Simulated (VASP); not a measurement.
MoS2, 6 atoms in the cell. It takes space group P6_3/mmc (No. 194, hexagonal). Conventional cell: a = 3.068 Å, b = 3.068 Å, c = 11.329 Å, α = 90.00°, β = 90.00°, γ = 120.00°. Mo (site symmetry -6m2) has 6 S at 2.37 Å and 6 Mo at 3.07 Å within 3.1 Å. S (site symmetry 3m) has 3 Mo at 2.37 Å and 10 S at 3.07 to 3.13 Å within 3.2 Å. 

```yaml
Program: VASP 6.6.1
Task: single point
Functional: PBEsol
Potentials_or_basis: VASP PAW PBE potentials, release 64 (Mo_sv, S)
Cutoff: 520 eV
k_mesh: 10 × 10 × 3
Occupations: fermi-dirac, width 0.05 eV
Spin: no spin polarisation
Dipole_correction: no
Further_INCAR_settings: ALGO = Normal; EDIFF = 1e-06; NBANDS = 35
```

Potentials or basis: VASP PAW PBE potentials, release 64 (Mo_sv, S).

Launch:

```sh
$ cat potpaw_PBE.64/Mo_sv/POTCAR potpaw_PBE.64/S/POTCAR > POTCAR
$ mpirun -np 1 vasp_std > vasp.out
```

Hardware: 1 thread of Intel(R) Xeon(R) 6975P-C (Granite Rapids), on a shared host.

How long does it take, and how much memory?

Run time: 41 s on 1 thread of Intel(R) Xeon(R) 6975P-C (Granite Rapids) (shared host), peak memory 0.23 GiB. Counts: scf iterations 15, k points 28.
